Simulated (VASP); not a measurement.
Set up this calculation in VASP 6.6.1, as the native input.

```
Task                   : single point
Functional             : LDA
Potentials or basis    : VASP PAW LDA potentials, release 64 (Si, C)
Cutoff                 : 600 eV
k mesh                 : 12 × 12 × 4
Occupations            : gaussian, width 0.01 eV
Spin                   : no spin polarisation
Dipole correction      : no
Further INCAR settings : ALGO = Normal; EDIFF = 1e-06; NBANDS = 26
```

The structure of SiC lies in POSCAR:

```
SiC
1.0
    3.0584217985     -0.0000000029      0.0000000000
   -1.5292108968      2.6486709744      0.0000000000
    0.0000000000      0.0000000000     10.0121483264
Si C
4 4
Direct
    0.6666666667      0.3333333333      0.9378414617
    0.3333333333      0.6666666667      0.4378414617
    0.0000000000      0.0000000000      0.6879005816
    0.0000000000      0.0000000000      0.1879005816
    0.6666666667      0.3333333333      0.7498077831
    0.3333333333      0.6666666667      0.2498077831
    0.0000000000      0.0000000000      0.5004491737
    0.0000000000      0.0000000000      0.0004491737
```

One way to write it, as run:

INCAR

```
  ALGO = Normal
  EDIFF = 1E-6
  ENCUT = 600
  GGA_COMPAT = F
  ISIF = 2
  ISMEAR = 0
  LASPH = T
  LCHARG = F
  LREAL = F
  LWAVE = F
  NBANDS = 26
  NELM = 120
  PREC = Accurate
  SIGMA = 0.01
```

KPOINTS

```
k-points
0
Gamma
  12 12 4
```

Potentials or basis: VASP PAW LDA potentials, release 64 (Si, C).

Command:

```bash
$ cat potpaw_LDA.64/Si/POTCAR potpaw_LDA.64/C/POTCAR > POTCAR
$ mpirun -np 1 vasp_std > vasp.out
```

It gave:

```
Pressure               : 0.2 GPa
Band gap on the k mesh : 2.17 eV (least direct gap 3.30 eV)
```

It took 110 s on 1 thread of Intel Xeon 8481C (shared host), peak memory 0.23 GiB.
